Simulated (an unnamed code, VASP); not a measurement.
One calculation of Ir12S, two programs

INCAR

```
PREC = Accurate
ENCUT = 520
EDIFF = 1E-6
ISMEAR = 0
SIGMA = 0.1
LREAL = False
LASPH = True
NELM = 80
ALGO = Normal
ISIF = 2
LWAVE = False
LCHARG = False
LDIPOL = True
IDIPOL = 3
DIPOL = 0.5 0.5 0.297
GGA = PE
IVDW = 12
NBANDS = 69
```

The input KPOINTS:

```
Automatic mesh
0
Gamma
  5 5 1
```

POSCAR

```
Ir12S
1.0
    5.4309029918      0.0000000000      0.0000000000
    0.0000000000      5.4309029918      0.0000000000
    0.0000000000      0.0000000000     21.0013955423
Ir S
12 1
Direct
    0.2500000000      0.2500000000      0.1904635333
    0.2500000000      0.7500000000      0.1904635333
    0.7500000000      0.2500000000      0.1904635333
    0.7500000000      0.7500000000      0.1904635333
    0.0000000000      0.0000000000      0.2785823619
    0.0000000000      0.5000000000      0.2785823619
    0.5000000000      0.0000000000      0.2785823619
    0.5000000000      0.5000000000      0.2785823619
    0.2500000000      0.2500000000      0.3667087517
    0.2500000000      0.7500000000      0.3667087517
    0.7500000000      0.2500000000      0.3667087517
    0.7500000000      0.7500000000      0.3667087517
    0.2500000000      0.2500000000      0.5238411667
```

Input for the unnamed code:

```yaml
crystal:
  lattice:
    - [5.4309029918, 0.0, 0.0]
    - [0.0, 5.4309029918, 0.0]
    - [0.0, 0.0, 21.0013955423]
  atoms:
    - { symbol: Ir, position: [0.25, 0.25, 0.1904635333] }
    - { symbol: Ir, position: [0.25, 0.75, 0.1904635333] }
    - { symbol: Ir, position: [0.75, 0.25, 0.1904635333] }
    - { symbol: Ir, position: [0.75, 0.75, 0.1904635333] }
    - { symbol: Ir, position: [0.0, 0.0, 0.2785823619] }
    - { symbol: Ir, position: [0.0, 0.5, 0.2785823619] }
    - { symbol: Ir, position: [0.5, 0.0, 0.2785823619] }
    - { symbol: Ir, position: [0.5, 0.5, 0.2785823619] }
    - { symbol: Ir, position: [0.25, 0.25, 0.3667087517] }
    - { symbol: Ir, position: [0.25, 0.75, 0.3667087517] }
    - { symbol: Ir, position: [0.75, 0.25, 0.3667087517] }
    - { symbol: Ir, position: [0.75, 0.75, 0.3667087517] }
    - { symbol: S, position: [0.25, 0.25, 0.5238411667] }
basis:
  ecutwfc: 420
kpoints:
  mp_grid: { grid: [5, 5, 1] }
hamiltonian:
  xc: pbe
  pseudopotentials: { kind: paw, paw: { folder: soft_1 } }
  dispersion: d3bj
scf:
  occupations: { method: gaussian, width: 0.1 }
output:
  forces: true
  eigenvalues: true
efield:
  axis: 3
  dipole_correction: true
  ramp_width: 0.04
```

Alike in both runs: task single point; functional PBE; dispersion D3(BJ); k mesh 5 × 5 × 1; occupations gaussian, width 0.1 eV; no spin polarisation.

|  | VASP | unnamed code |
| --- | --- | --- |
| version | VASP 6.6.1 | unnamed code |
| potentials or method | VASP PAW PBE potentials, release 64 (Ir, S) | scalar-relativistic, plane waves, PAW |
| plane-wave cutoff (eV) | 520 | 420 |
| valence electrons in the cell | 114 | 210 |

```tsv
	VASP	unnamed code	unnamed code less VASP
gap on the k mesh at the Fermi level (eV)	none	none	-
rms of the force components (eV/Å)	0.456	0.451	-0.0050
```

Atom by atom the forces differ by 0.024 eV/Å (rms over components). A gap of «none» marks a metal or a gap that the smearing closes. VASP's potentials hold 114 valence electrons a cell and the unnamed code's 210, so a difference there can come from the potentials and not from the codes.

Neither program's run includes spin-orbit coupling.

Cost of the runs:

- unnamed code: 58 s of wall time on 2 threads of an Arm Neoverse N1, started by `dft run input.yaml --threads 2 --pin off --max-ram 6144MiB --backend cpu --events-out ev --progress --plain --runs-dir out`.

Each time is that of a single run on a host shared with other jobs, which can slow it. A time includes anything else that the run computed. The unnamed code was a development build. These times show the scale of the cost.
